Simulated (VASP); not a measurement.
# Pr2F (P6/mmm) in VASP: a series of runs

Runs on Pr2F. Level: PBE. Tasks: single point.

Program: VASP 6.6.1. These are calculated values, not measurements. Logs are shortened: lines on timing, memory, paths and dates and some standing lists are left out, and cuts for length are marked.

## 1. The cell of the first run

It takes space group P6/mmm (No. 191, hexagonal). The conventional cell has a = 5.150 Å, b = 5.150 Å, c = 3.401 Å, α = 90.00°, β = 90.00°, γ = 120.00°. Within 3.9 Å of Pr (site symmetry -6m2) lie 5 Pr at 2.97 to 3.40 Å and 3 F at 2.97 Å. Within 3.9 Å of F (site symmetry 6/mmm) lie 6 Pr at 2.97 Å and 2 F at 3.40 Å.

The cell was generated, and may not be a known phase.

## 2. Single point, PBE

INCAR

```
PREC = Accurate
ENCUT = 600
EDIFF = 1E-6
ISMEAR = 0
SIGMA = 0.1
LREAL = F
LASPH = T
NELM = 200
ALGO = Normal
ISIF = 2
LWAVE = F
LCHARG = T
GGA = PE
LELF = T
LVHAR = T
NBANDS = 22
GGA_COMPAT = F
LMAXMIX = 6
```

KPOINTS

```
regular mesh
0
Gamma
  12 12 14
```

POSCAR

```
Pr2F
1.0
    5.1500123632      0.0000000000      0.0000000000
   -2.5750061816      4.4600415364      0.0000000000
    0.0000000000      0.0000000000      3.4006136111
Pr F
2 1
Direct
    0.3333333333      0.6666666667      0.5000000000
    0.6666666667      0.3333333333      0.5000000000
    0.0000000000      0.0000000000      0.5000000000
```

Potentials or basis: VASP PAW PBE potentials, release 64 (Pr_3, F), 4f in core.

Started as:

```console
$ cat potpaw_PBE.64/Pr_3/POTCAR potpaw_PBE.64/F/POTCAR > POTCAR
$ mpirun -np 1 vasp_std > vasp.out
```

OUTCAR:

```text
PREC = Accurate
   ENCUT = 600
   EDIFF = 1E-6
   ISMEAR = 0
   LREAL = F
   LASPH = T
   NELM = 200
   ISIF = 2
   GGA = PE

 ion  position               nearest neighbor table
   1  0.333  0.667  0.500-   2 2.97   2 2.97   2 2.97
   2  0.667  0.333  0.500-   1 2.97   1 2.97   1 2.97
   3  0.000  0.000  0.500-

  LATTYP: Found a hexagonal cell.
 ALAT       =     5.1500123632
 C/A-ratio  =     0.6603117374

  Lattice vectors:

 A1 = (   5.1500123632,   0.0000000000,   0.0000000000)
 A2 = (  -2.5750061816,   4.4600415364,   0.0000000000)
 A3 = (   0.0000000000,   0.0000000000,   3.4006136111)

Analysis of symmetry for initial positions (statically):
=====================================================================
 Subroutine PRICEL returns:
 Original cell was already a primitive cell.

 Routine SETGRP: Setting up the symmetry group for a
 hexagonal supercell.

 Subroutine GETGRP returns: Found 24 space group operations
 (whereof 24 operations were pure point group operations)
 out of a pool of 24 trial point group operations.

The static configuration has the point symmetry D_6h.

Analysis of symmetry for dynamics (positions and initial velocities):
=====================================================================
 Subroutine PRICEL returns:
 Original cell was already a primitive cell.

 Routine SETGRP: Setting up the symmetry group for a
 hexagonal supercell.

 Subroutine GETGRP returns: Found 24 space group operations
 (whereof 24 operations were pure point group operations)
 out of a pool of 24 trial point group operations.

The dynamic configuration has the point symmetry D_6h.

 Subroutine INISYM returns: Found 24 space group operations
 (whereof 24 operations are pure point group operations),
 and found     1 'primitive' translations

----------------------------------------------------------------------------------------

                                     Primitive cell

  volume of cell :      78.1096

  direct lattice vectors                    reciprocal lattice vectors
     5.150012363  0.000000000  0.000000000     0.194174291  0.112106579  0.000000000
    -2.575006182  4.460041536  0.000000000     0.000000000  0.224213159  0.000000000
     0.000000000  0.000000000  3.400613611     0.000000000  0.000000000  0.294064576

  length of vectors
     5.150012363  5.150012363  3.400613611     0.224213159  0.224213159  0.294064576

  position of ions in fractional coordinates (direct lattice)
     0.333333333  0.666666667  0.500000000
     0.666666667  0.333333333  0.500000000
     0.000000000  0.000000000  0.500000000

  ion indices of the primitive-cell ions
   primitive index   ion index
                 1           1
                 2           2
                 3           3

----------------------------------------------------------------------------------------

 KPOINTS: regular mesh

Automatic generation of k-mesh.
 Grid dimensions read from file:
 generate k-points for:   12   12   14

 Generating k-lattice:

  Cartesian coordinates                     Fractional coordinates (reciprocal lattice)
     0.016181191  0.009342215  0.000000000     0.083333333  0.000000000  0.000000000
     0.000000000  0.018684430  0.000000000     0.000000000  0.083333333  0.000000000
     0.000000000  0.000000000  0.021004613     0.000000000  0.000000000  0.071428571

  Length of vectors
     0.018684430  0.018684430  0.021004613

  Shift w.r.t. Gamma in fractional coordinates (k-lattice)
     0.000000000  0.000000000  0.000000000

 Subroutine IBZKPT returns following result:
 ===========================================

 Found    152 irreducible k-points:

 Following reciprocal coordinates:
            Coordinates               Weight
  0.000000  0.000000  0.000000      1.000000
  0.083333 -0.000000  0.000000      6.000000
  0.166667 -0.000000  0.000000      6.000000
  0.250000  0.000000  0.000000      6.000000
  0.333333  0.000000  0.000000      6.000000
  0.416667 -0.000000  0.000000      6.000000
[... 16 lines left out ...]
  0.250000  0.000000  0.071429     12.000000
  0.333333  0.000000  0.071429     12.000000
 [... further k-points ...]
   k-points           NKPTS =    152   k-points in BZ     NKDIM =    152   number of bands    NBANDS=     22
   number of dos      NEDOS =    301   number of ions     NIONS =      3
   total plane-waves  NPLWV =  49392
   dimension x,y,z NGX =    42 NGY =   42 NGZ =   28
   dimension x,y,z NGXF=    84 NGYF=   84 NGZF=   56
   ions per type =               2   1
   NGX,Y,Z   is equivalent  to a cutoff of  13.56, 13.56, 13.69 a.u.
   NGXF,Y,Z  is equivalent  to a cutoff of  27.12, 27.12, 27.38 a.u.
 SYSTEM =  unknown system
   PREC   = accura    normal or accurate (medium, high low for compatibility)
   ISTART =      0    job   : 0-new  1-cont  2-samecut
   ICHARG =      2    charge: 1-file 2-atom 10-const
   ISPIN  =      1    spin polarized calculation?
   LNONCOLLINEAR =      F non collinear calculations
   LSORBIT =      F    spin-orbit coupling
   LASPH  =      T    aspherical Exc in radial PAW
   ENCUT  =  600.0 eV  44.10 Ry    6.64 a.u.  10.29 10.29  6.79*2*pi/ulx,y,z
   NELM   =    200;   NELMIN=  2; NELMDL= -5     # of ELM steps
   EDIFF  = 0.1E-05   stopping-criterion for ELM
   LREAL  =      F    real-space projection
   EDIFFG = 0.1E-04   stopping-criterion for IOM
   NSW    =      0    number of steps for IOM
   IBRION =     -1    ionic relax: 0-MD 1-quasi-New 2-CG
   NFREE  =      0    steps in history (QN), initial steepest desc. (CG)
   ISIF   =      2    stress and relaxation
   ISYM   =      2    0-nonsym 1-usesym 2-fastsym
   POTIM  = 0.5000    time-step for ionic-motion
   TEBEG  =    0.0;   TEEND  =   0.0 temperature during run
   PSTRESS=    0.0 pullay stress
   NELECT =      29.0000    total number of electrons
   NUPDOWN=      -1.0000    fix difference up-down
   EMIN   =  10.00;   EMAX   =-10.00  energy-range for DOS
   EFERMI =   0.00;   METHOD = LEGACY
   ISMEAR =     0;   SIGMA  =   0.10  broadening in eV -4-tet -1-fermi 0-gaus
   EFERMI_NEDOS =   21; number of points for ismear=-14 and -15
   IALGO  =     38    algorithm
   IMIX   =      4    mixing-type and parameters
     AMIX     =   0.40;   BMIX     =  1.00
     AMIX_MAG =   1.60;   BMIX_MAG =  1.00
  volume/ion in A,a.u.               =      26.04       175.70
  Fermi-wavevector in a.u.,A,eV,Ry     =   1.176628  2.223505 18.836647  1.384454
  Thomas-Fermi vector in A             =   2.312989
   LORBIT       =      0    0 simple, 1 ext, 2 COOP (PROOUT), +10 PAW based schemes
   GGA     = PE    functional components
   LHFCALC =     F    Hartree Fock is set to
   AEXX    =    0.0000 exact exchange contribution
   IVDW    =     0    specifies the selected vdW correction
   LEPSILON=     F    determine dielectric tensor
   LRPA    =     F    only Hartree local field effects (RPA)
 non-spin polarized calculation
 Gauss-broadening in eV      SIGMA  =   0.10
  energy-cutoff  :      600.00
  volume of cell :       78.11
 maximum number of plane-waves:      2628
 NGX is ok and might be reduce to    42
   NGX = 21   NGY = 21   NGZ = 13

 number of electron      28.9999995 magnetization

 Free energy of the ion-electron system (eV)
  ---------------------------------------------------
  ext. energy  EPLUGINS =         0.00000000
  ---------------------------------------------------
  free energy    TOTEN  =       -12.51561695 eV

  energy without entropy =      -12.49833373  energy(sigma->0) =      -12.50697534

 E-fermi :   3.5397     XC(G=0):  -9.6474

 val. band max:        3.5370742464   @ k =   0.1667   0.0833   0.2143
 cond. band min:       3.5418889427   @ k =   0.1667   0.1667   0.1429
 fundamental gap:      0.0048146962
 Fermi energy:         3.5396724676

 k-point     1 :       0.0000    0.0000    0.0000
  band No.  band energies     occupation
      1     -33.6183      2.00000
      2     -32.9071      2.00000
      3     -19.8781      2.00000
      4     -16.4862      2.00000
      5     -16.4862      2.00000
      6     -14.7592      2.00000
[... 14 lines left out ...]
     21       5.9339      0.00000
     22       8.9421      0.00000

 k-point     2 :       0.0833   -0.0000    0.0000
  band No.  band energies     occupation
      1     -33.6083      2.00000
      2     -32.9187      2.00000
      3     -19.8813      2.00000
      4     -16.4998      2.00000
      5     -16.4620      2.00000
      6     -14.7508      2.00000
[... 14 lines left out ...]
     21       6.2282      0.00000
     22       8.9177      0.00000

 k-point     3 :       0.1667   -0.0000    0.0000
  band No.  band energies     occupation
      1     -33.5790      2.00000
      2     -32.9522      2.00000
      3     -19.8906      2.00000
      4     -16.5359      2.00000
      5     -16.3896      2.00000
      6     -14.7263      2.00000
[... 14 lines left out ...]
     21       6.6555      0.00000
     22       8.8315      0.00000

 k-point     4 :       0.2500    0.0000    0.0000
  band No.  band energies     occupation
      1     -33.5331      2.00000
      2     -33.0038      2.00000
      3     -19.9045      2.00000
      4     -16.5825      2.00000
      5     -16.2722      2.00000
      6     -14.6881      2.00000
[... 14 lines left out ...]
     21       7.0396      0.00000
     22       8.6822      0.00000

 k-point     5 :       0.3333    0.0000    0.0000
  band No.  band energies     occupation
      1     -33.4761      2.00000
      2     -33.0665      2.00000
      3     -19.9195      2.00000
      4     -16.6265      2.00000
      5     -16.1246      2.00000
      6     -14.7470      2.00000
[... 417 lines left out ...]
 k-point    22 :       0.1667   -0.0000    0.0714
  band No.  band energies     occupation
      1     -33.5732      2.00000
      2     -32.9469      2.00000
      3     -19.8886      2.00000
      4     -16.5283      2.00000
      5     -16.3821      2.00000
      6     -14.7943      2.00000
[... 14 lines left out ...]
     21       6.7844      0.00000
     22       8.6151      0.00000

 k-point    23 :       0.2500    0.0000    0.0714
  band No.  band energies     occupation
      1     -33.5274      2.00000
      2     -32.9984      2.00000
      3     -19.9023      2.00000
      4     -16.5748      2.00000
      5     -16.2648      2.00000
      6     -14.7557      2.00000
[... 14 lines left out ...]
     21       7.1738      0.00000
     22       8.4902      0.00000

 k-point    24 :       0.3333    0.0000    0.0714
  band No.  band energies     occupation
      1     -33.4704      2.00000
      2     -33.0611      2.00000
      3     -19.9173      2.00000
      4     -16.6187      2.00000
      5     -16.1173      2.00000
      6     -14.7438      2.00000
[... 14 lines left out ...]
     21       7.5028      0.00000
     22       8.3105      0.00000

 [... further k-points ...]

------------------------ aborting loop because EDIFF is reached ----------------------------------------

  FORCE on cell =-STRESS in cart. coord.  units (eV):
  Direction    XX          YY          ZZ          XY          YZ          ZX
  --------------------------------------------------------------------------------------
  -------------------------------------------------------------------------------------
  Total       -0.1448488     -0.1448488     -0.0484481      0.0000000      0.0000000      0.0000000
  in kB       -2.9711255     -2.9711255     -0.9937638      0.0000000      0.0000000      0.0000000
  external PRESSURE =      -2.3120049 kB  Pullay stress =       0.0000000 kB

 VOLUME and BASIS-vectors are now :
 -----------------------------------------------------------------------------
  energy-cutoff  :      600.00
  volume of cell :       78.11
      direct lattice vectors                 reciprocal lattice vectors
     5.150012363  0.000000000  0.000000000     0.194174291  0.112106579  0.000000000
    -2.575006182  4.460041536  0.000000000     0.000000000  0.224213159  0.000000000
     0.000000000  0.000000000  3.400613611     0.000000000  0.000000000  0.294064576

 POSITION                                       TOTAL-FORCE (eV/Angst)
 -----------------------------------------------------------------------------------
     -0.00000      2.97336      1.70031         0.000000      0.000000      0.000000
      2.57501      1.48668      1.70031        -0.000000     -0.000000     -0.000000
      0.00000      0.00000      1.70031        -0.000000      0.000000     -0.000000
 -----------------------------------------------------------------------------------
    total drift:                               -0.000000      0.000000     -0.000000

  FREE ENERGIE OF THE ION-ELECTRON SYSTEM (eV)
  ---------------------------------------------------
  free  energy   TOTEN  =       -12.5156169548 eV

  energy  without entropy=      -12.4983337321  energy(sigma->0) =      -12.50697534
```

Wall time 2.5 min (1 thread of AMD EPYC 9R45 (Zen 5), shared host); peak memory 0.39 GiB.

What came out:

| Quantity | Value |
| --- | --- |
| Free energy | -12.5156 eV |
| Pressure | -0.2 GPa |
| Band gap on the k mesh | zero (an odd number of electrons rules out a gap without spin polarisation) |

Levels at points of the mesh, in eV from the Fermi level:
```csv
k point,band 11,band 12,band 13,band 14,band 15,band 16,band 17,band 18,band 19,band 20
"(0.00, 0.00, 0.00)",-5.50,-4.29,-2.53,-0.52,0.76,1.96,1.96,2.36,2.36,2.39
"(0.50, 0.00, 0.00)",-5.46,-4.32,-1.46,-1.07,-0.59,0.15,1.28,2.03,2.66,2.93
"(0.00, 0.00, 0.50)",-5.35,-4.95,-1.41,-1.41,0.40,1.78,1.78,2.59,2.62,2.62
"(0.50, 0.00, 0.50)",-5.32,-5.12,-1.95,-0.97,-0.35,0.63,0.69,2.04,3.47,5.06
```

Caveat: spin-orbit coupling is left out, which moves the levels of the heavy elements; the 4f electrons are frozen in the core, so they carry no moment and show no levels; the run has no spin polarisation.

## 3. Single point, PBE

INCAR

```
SYSTEM = Pr2F
PREC = Accurate ; ENCUT = 600
EDIFF = 1E-6 ; ISMEAR = 0
SIGMA = 0.1 ; LREAL = .False.
LASPH = .True. ; NELM = 200
ALGO = Normal ; ISIF = 2
LWAVE = .False. ; LCHARG = .False.
GGA = PE ; NBANDS = 22
GGA_COMPAT = .False. ; LMAXMIX = 6
```

KPOINTS

```
Automatic mesh
0
Gamma
  12 12 14
  0 0 0
```

POSCAR

```
Pr2F
1.0
    5.1500054361      0.0000000000      0.0000000000
   -2.5750027180      4.4600355373      0.0000000000
    0.0000000000      0.0000000000      3.4006062249
Pr F
2 1
Direct
    0.3333333333      0.6666666667      0.5000000000
    0.6666666667      0.3333333333      0.5000000000
    0.0000000000      0.0000000000      0.5000000000
```

Potentials or basis: VASP PAW PBE potentials, release 64 (Pr_3, F), 4f in core.

Started as:

```console
$ cat potpaw_PBE.64/Pr_3/POTCAR potpaw_PBE.64/F/POTCAR > POTCAR
$ mpirun -np 1 vasp_std > vasp.out
```

Run time: 2.3 min. Hardware: 1 thread of AMD EPYC 9R45 (Zen 5), shared host; peak memory 0.39 GiB.

It converged, with:

| Property | Result |
| --- | --- |
| Free energy | -12.5156 eV |
| Pressure | -0.2 GPa |
| Band gap on the k mesh | zero (an odd number of electrons rules out a gap without spin polarisation) |

Stress tensor (GPa, compression positive):
```
-0.30  0.00  0.00
 0.00 -0.30  0.00
 0.00  0.00 -0.10
```

Levels at points of the mesh, in eV from the Fermi level:
```csv
k point,band 13,band 14,band 15,band 16,band 17,band 18
"(0.00, 0.00, 0.00)",-2.53,-0.52,0.76,1.96,1.96,2.36
"(0.50, 0.00, 0.00)",-1.46,-1.07,-0.59,0.15,1.28,2.03
"(0.00, 0.00, 0.50)",-1.41,-1.41,0.40,1.78,1.78,2.59
"(0.50, 0.00, 0.50)",-1.95,-0.97,-0.35,0.63,0.69,2.04
```

Caveat: spin-orbit coupling is left out, which moves the levels of the heavy elements; the 4f electrons are frozen in the core, so they carry no moment and show no levels; the run has no spin polarisation. Spin polarisation is off, so any magnetic state and its effect on volume and gap are missing.
